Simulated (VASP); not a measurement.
Input of a VASP 6.6.1 run:

The input POSCAR:

```
BeS
1.0
   -0.0657638974      2.4415715199      2.4415715199
    2.4415715199     -0.0657638974      2.4415715199
    2.4415715199      2.4415715199     -0.0657638974
Be S
1 1
Direct
   -0.0011243167     -0.0011243167     -0.0011243167
    0.2511243167      0.2511243167      0.2511243167
```

Contents of INCAR.step1:

```
PREC     = Accurate       # precision mode
ENCUT    = 500            # plane-wave cutoff, eV
EDIFF    = 1E-8           # SCF threshold, eV
ISMEAR   = 0              # smearing method
SIGMA    = 0.01           # smearing width, eV
LREAL    = False          # projectors in reciprocal space
LASPH    = True           # aspherical terms in the spheres
NELM     = 80             # most SCF steps
ALGO     = Normal         # electronic algorithm
LWAVE    = True           # write WAVECAR
LCHARG   = False          # write CHGCAR
GGA      = PE             # functional
```

INCAR.step2

```
PREC     = Accurate       # precision mode
ENCUT    = 500            # plane-wave cutoff, eV
EDIFF    = 1E-8           # SCF threshold, eV
ISMEAR   = 0              # smearing method
SIGMA    = 0.01           # smearing width, eV
LREAL    = False          # projectors in reciprocal space
LASPH    = True           # aspherical terms in the spheres
NELM     = 1              # most SCF steps
ALGO     = Exact          # electronic algorithm
LWAVE    = True           # write WAVECAR
LCHARG   = False          # write CHGCAR
GGA      = PE             # functional
NBANDS   = 130            # bands
LOPTICS  = True           # frequency-dependent dielectric function
ISTART   = 1
```

INCAR.step3

```
PREC     = Accurate       # precision mode
ENCUT    = 500            # plane-wave cutoff, eV
EDIFF    = 1E-8           # SCF threshold, eV
ISMEAR   = 0              # smearing method
SIGMA    = 0.01           # smearing width, eV
LREAL    = False          # projectors in reciprocal space
LASPH    = True           # aspherical terms in the spheres
ALGO     = EVGW0          # electronic algorithm
LWAVE    = False          # write WAVECAR
LCHARG   = False          # write CHGCAR
GGA      = PE             # functional
NELMGW   = 1            
NBANDS   = 130            # bands
ENCUTGW  = 150.0          # cutoff of the response function
NOMEGA   = 96             # frequency points
PRECFOCK = Fast         
ISTART   = 1            
NBANDSGW = 12           
OMEGAMAX = 20
```

KPOINTS

```
Automatic mesh
0
Gamma
  6 6 6
```

Potentials or basis: VASP PAW PBE potentials, release 64 (Be_GW, S_GW).

Launch:

```console
$ cat potpaw_PBE.64/Be_GW/POTCAR potpaw_PBE.64/S_GW/POTCAR > POTCAR
$ cp INCAR.step1 INCAR
$ mpirun -np 1 vasp_std > vasp.out
$ cp INCAR.step2 INCAR
$ mpirun -np 1 vasp_std > vasp.out
$ cp INCAR.step3 INCAR
$ mpirun -np 1 vasp_std > vasp.out
```

Task: Predict the quasiparticle gap.

Result: 4.38 eV.

Task: Estimate the least direct quasiparticle gap.

Result: 6.51 eV.

Task: Predict the band gap of the starting levels on the mesh.

Result: 3.06 eV.

Task: What does it give for the least direct gap of the starting levels on the mesh?

Result: 5.04 eV.

Caveat: the k points lie up to 0.36 Å⁻¹ apart; bands, screening cutoff and mesh are small and nothing is extrapolated, so the quasiparticle values aren't converged.

Cost: the VASP run behind this (2 atoms in its input) needed 9.7 min of wall time on one MPI rank of Intel Xeon Platinum 8488C (Sapphire Rapids). The host was shared with other jobs, which can slow a run.
